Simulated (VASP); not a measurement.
Ga2SbAs, 4 atoms in the cell. The structure is trigonal, space group P3m1 (No. 156). Conventional cell: a = 4.165 Å, b = 4.165 Å, c = 6.870 Å, α = 90.00°, β = 90.00°, γ = 120.00°. Within 3.3 Å of As (site symmetry 3m) lie 4 Ga at 2.46 to 2.52 Å. Within 3.4 Å of Sb (site symmetry 3m) lie 4 Ga at 2.60 to 2.66 Å. Within 3.3 Å of Ga (site symmetry 3m) lie 1 As at 2.46 Å and 3 Sb at 2.60 Å. Ga (site symmetry 3m) has 3 As at 2.52 Å and 1 Sb at 2.66 Å within 3.3 Å. 

| Quantity | Value |
| --- | --- |
| Program | VASP 6.6.1 |
| Task | single point |
| Functional | PBE |
| Potentials or basis | VASP PAW PBE potentials, release 64 (As, Sb, Ga_d) |
| Cutoff | 500 eV |
| k mesh | 6 × 6 × 4 |
| Occupations | methfessel-paxton, width 0.001 eV |
| Spin | no spin polarisation |
| Dipole correction | no |
| Further INCAR settings | ALGO = Normal; EDIFF = 1e-06; NBANDS = 26 |

Potentials or basis: VASP PAW PBE potentials, release 64 (As, Sb, Ga_d).

The run is started by

```console
$ cat potpaw_PBE.64/As/POTCAR potpaw_PBE.64/Sb/POTCAR potpaw_PBE.64/Ga_d/POTCAR > POTCAR
$ mpirun -np 1 vasp_std > vasp.out
```

Hardware: 1 thread of Intel(R) Xeon(R) Processor (Emerald Rapids) (shared host).

**Question.** How long does it take, and how much memory?

**Answer.** Wall time 64 s on 1 thread of Intel(R) Xeon(R) Processor (Emerald Rapids), with other jobs on the host, peak memory 0.24 GiB. Counts: scf iterations 15, k points 24.
